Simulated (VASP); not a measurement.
Sc, 1 atom in the cell. It takes space group Fm-3m (No. 225, cubic). Conventional cell: a = 4.865 Å, b = 4.865 Å, c = 4.865 Å, α = 90.00°, β = 90.00°, γ = 90.00°. Sc (site symmetry m-3m) has 12 Sc at 3.44 Å within 4.5 Å. This isn't the form of Sc at room conditions, which is hcp. This cell differs from its parent crystal: Al replaced by Sc, lengths x 1.243, strained.

```yaml
Program: VASP 6.6.1
Task: single point
Functional: PBE
Potentials_or_basis: VASP PAW PBE potentials, release 64 (Sc_sv)
Cutoff: 500 eV
k_mesh: 6 × 6 × 6
Occupations: gaussian, width 0.1 eV
Spin: no spin polarisation
Dipole_correction: no
Further_INCAR_settings: ALGO = Normal; EDIFF = 1e-06; NBANDS = 12
```

Potentials or basis: VASP PAW PBE potentials, release 64 (Sc_sv).

Launch:

```sh
$ cat potpaw_PBE.64/Sc_sv/POTCAR > POTCAR
$ mpirun -np 1 vasp_std > vasp.out
```

Hardware: 1 thread of AMD EPYC 7R43 64-Core Processor (Zen 3), on a shared host.

Task: How long does it take, and how much memory?

Result: Run time: 6.8 s on 1 thread of AMD EPYC 7R43 64-Core Processor (Zen 3), on a shared host, peak memory 0.11 GiB. Counts: scf iterations 12, k points 16.
